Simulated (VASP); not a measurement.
**Hf2Cl5: single point with PBE**

The system is Hf2Cl5.

```
CELL_PARAMETERS angstrom
3.71507 -6.81190 -0.00780
3.71507 6.81190 -0.00780
-1.26160 0.00000 4.16175
ATOMIC_POSITIONS crystal
Hf 0.36005 0.36005 0.18012
Hf 0.63995 0.63995 0.81988
Cl 0.00000 0.00000 0.00000
Cl 0.54347 0.76873 0.32787
Cl 0.23127 0.45653 0.67213
Cl 0.45653 0.23127 0.67213
Cl 0.76873 0.54347 0.32787
```

The cell was generated, and may not be a known phase.

```json
{
  "Program": "VASP 6.6.1",
  "Task": "single point",
  "Functional": "PBE",
  "Potentials or basis": "VASP PAW PBE potentials, release 64 (Hf_pv, Cl)",
  "Cutoff": "520 eV",
  "k mesh": "6 × 6 × 8",
  "Occupations": "gaussian, width 0.1 eV",
  "Spin": "no spin polarisation",
  "Dipole correction": "no",
  "Further INCAR settings": "ALGO = Fast; EDIFF = 1e-06; NBANDS = 36"
}
```

```yaml
Pressure: -0.5 GPa
Largest_force: 0.078 eV/Å
Band_gap_on_the_k_mesh: zero (an odd number of electrons rules out a gap without spin polarisation)
```

Forces on the atoms (eV/Å):
```
Hf   0.072  0.000  0.020
Hf  -0.072  0.000 -0.020
Cl   0.000  0.000  0.000
Cl  -0.037 -0.067 -0.011
Cl   0.037 -0.067  0.011
Cl   0.037  0.067  0.011
Cl  -0.037  0.067 -0.011
```

Stress tensor (GPa, compression positive):
```
-0.51  0.00  0.01
 0.00 -0.35  0.00
 0.01  0.00 -0.53
```

Levels at points of the mesh, in eV from the Fermi level:
| k point | band 24 | band 25 | band 26 | band 27 | band 28 | band 29 | band 30 | band 31 |
| --- | --- | --- | --- | --- | --- | --- | --- | --- |
| (0.00, 0.00, 0.00) | -4.50 | -4.21 | -4.14 | -1.42 | 0.11 | 0.43 | 1.42 | 1.45 |
| (0.50, 0.00, 0.00) | -4.79 | -4.64 | -3.90 | -0.82 | 0.19 | 0.32 | 1.43 | 2.16 |
| (0.50, 0.50, 0.00) | -4.57 | -4.21 | -4.08 | -1.42 | 0.08 | 0.41 | 1.56 | 2.09 |
| (0.00, 0.00, 0.50) | -4.55 | -4.25 | -4.19 | -0.82 | -0.51 | 1.32 | 1.84 | 2.01 |
| (0.50, 0.00, 0.50) | -4.55 | -4.26 | -4.20 | -0.82 | -0.55 | 1.32 | 1.90 | 2.07 |
| (0.50, 0.50, 0.50) | -4.55 | -4.26 | -4.20 | -0.82 | -0.60 | 1.32 | 1.95 | 2.14 |

Run time: 13 min on 1 thread of Oxide Virtual Turin-like Processor, with other jobs on the host, peak memory 0.66 GiB.

Caveat: spin-orbit coupling is left out, which moves the levels of the heavy elements; an odd number of electrons without spin polarisation forces a metal; a magnetic or distorted state may lie lower.
